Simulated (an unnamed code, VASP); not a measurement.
Ge: VASP beside the unnamed code

```
CELL_PARAMETERS angstrom
0.00354 2.82877 2.82877
2.82877 0.00354 2.82877
2.83231 2.83231 0.00000
ATOMIC_POSITIONS crystal
Ge 0.50000 0.50000 0.50000
Ge 0.75000 0.75000 0.75000
```

Change from the starting cell: strain +0.0025 x Voigt [0, 0, 0, 0, 0, 1], atoms carried along.

Alike in both runs: task single point; functional PBEsol; k mesh 14 × 14 × 14; occupations gaussian, width 0.15 eV; no spin polarisation.

|  | VASP | unnamed code |
| --- | --- | --- |
| version | VASP 6.6.1 | unnamed code |
| potentials or method | VASP PAW PBE potentials, release 64 (Ge_d) | scalar-relativistic, plane waves, PAW |
| plane-wave cutoff (eV) | 520 | 420 |
| valence electrons in the cell | 28 | 28 |

```tsv
	VASP	unnamed code	unnamed code less VASP
gap on the k mesh at the Fermi level (eV)	none	none	-
pressure (GPa)	0.2	0.7	+0.43
traceless stress, the component that is largest in VASP (GPa)	-0.21	-0.21	0.000
rms of the force components (eV/Å)	0.012	0.013	+0.0002
```

VASP's potentials were made for PBE, not for PBEsol. Atom by atom the forces differ by 0.000 eV/Å (rms over components). A gap of «none» marks a metal or a gap that the smearing closes.

Cost of the runs:

- unnamed code: 32 s of wall time on 1 thread of an Intel Xeon at 2.7 GHz, started by `dft run input.yaml --threads 1 --pin off --max-ram 2560MiB --backend cpu --events-out ev --progress --plain --runs-dir out`.

Each run was timed once on a shared host, so it is rough. A run may also have computed things that aren't shown. The unnamed code was a development build.
